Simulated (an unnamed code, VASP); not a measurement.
## Si2C in VASP and in the unnamed code

File INCAR:

```
PREC = Accurate
ENCUT = 600
EDIFF = 1E-7
ISMEAR = 0
SIGMA = 0.01
LREAL = False
LASPH = True
NELM = 120
ALGO = Normal
ISIF = 3
LWAVE = False
LCHARG = False
GGA = PE
IBRION = 2
NSW = 100
EDIFFG = -0.01
GGA_COMPAT = False
NELMIN = 4
KPAR = 4
```

KPOINTS

```
regular mesh
0
Gamma
  12 12 12
```

The input POSCAR:

```
Si2C
1.0
   -1.9280852418      2.8814669428      4.4962646328
    1.9280852418     -2.8814669428      4.4962646328
    1.9280852418      2.8814669428     -4.4962646328
Si C
4 2
Direct
    0.6179202903      0.3219066489      0.2960136414
    0.9741069925      0.6780933511      0.2960136414
    0.3820797097      0.6780933511      0.7039863586
    0.0258930075      0.3219066489      0.7039863586
    0.3805914971      0.5000000000      0.8805914971
    0.6194085029      0.5000000000      0.1194085029
```

Input for the unnamed code:

```yaml
crystal:
  lattice:
    - [-1.9280852418, 2.8814669428, 4.4962646328]
    - [1.9280852418, -2.8814669428, 4.4962646328]
    - [1.9280852418, 2.8814669428, -4.4962646328]
  atoms:
    - { symbol: Si, position: [0.6179202903, 0.3219066489, 0.2960136414] }
    - { symbol: Si, position: [0.9741069925, 0.6780933511, 0.2960136414] }
    - { symbol: Si, position: [0.3820797097, 0.6780933511, 0.7039863586] }
    - { symbol: Si, position: [0.0258930075, 0.3219066489, 0.7039863586] }
    - { symbol: C, position: [0.3805914971, 0.5, 0.8805914971] }
    - { symbol: C, position: [0.6194085029, 0.5, 0.1194085029] }
basis:
  ecutwfc: 420
kpoints:
  mp_grid: { grid: [12, 12, 12] }
hamiltonian:
  xc: pbe
scf:
  occupations: { method: gaussian, width: 0.01 }
output:
  forces: true
  stress: true
  eigenvalues: true
relax:
  adjacent_minimum: "off"
  f_tol: 0.01
  max_steps: 80
  cell: { stress_tol: 0.05 }
```

Alike in both runs: task relaxation of cell and atoms; functional PBE; k mesh 12 × 12 × 12; occupations gaussian, width 0.01 eV; no spin polarisation.

|  | VASP | unnamed code |
| --- | --- | --- |
| version | VASP 6.6.1 | unnamed code |
| potentials or method | VASP PAW PBE potentials, release 64 (Si, C) | scalar-relativistic, plane waves, PAW |
| plane-wave cutoff (eV) | 600 | 420 |
| valence electrons in the cell | 24 | 24 |

|  | VASP | unnamed code | unnamed code less VASP |
| --- | --- | --- | --- |
| gap on the k mesh at the Fermi level, each at its own relaxed structure (eV) | 0.07 | 0.06 | -0.002 |
| relaxed volume (Å³/atom) | 16.61 | 16.64 | +0.021 |
| relaxed length of the cell vector where the two differ most in proportion (Å) | 5.677 | 5.679 | +0.0022 |

Run times:

|  | VASP | unnamed code |
| --- | --- | --- |
| wall time | not given | 5.6 min |
| run on | 4 cores (one MPI rank each) | 1 thread |
| processor | virtual AMD Turin | Intel Xeon at 2.5 GHz (Skylake/Cascade Lake) |
| launch command | `mpirun -np 4 vasp_std > vasp.out` | `dft run input.yaml --threads 1 --pin off --max-ram 2560MiB --backend cpu --events-out ev --progress --plain --runs-dir out` |

Each run was timed once on a host shared with other jobs, which can slow it. The unnamed code's time covers its whole relaxation, of 5 steps. The unnamed code was a development build.
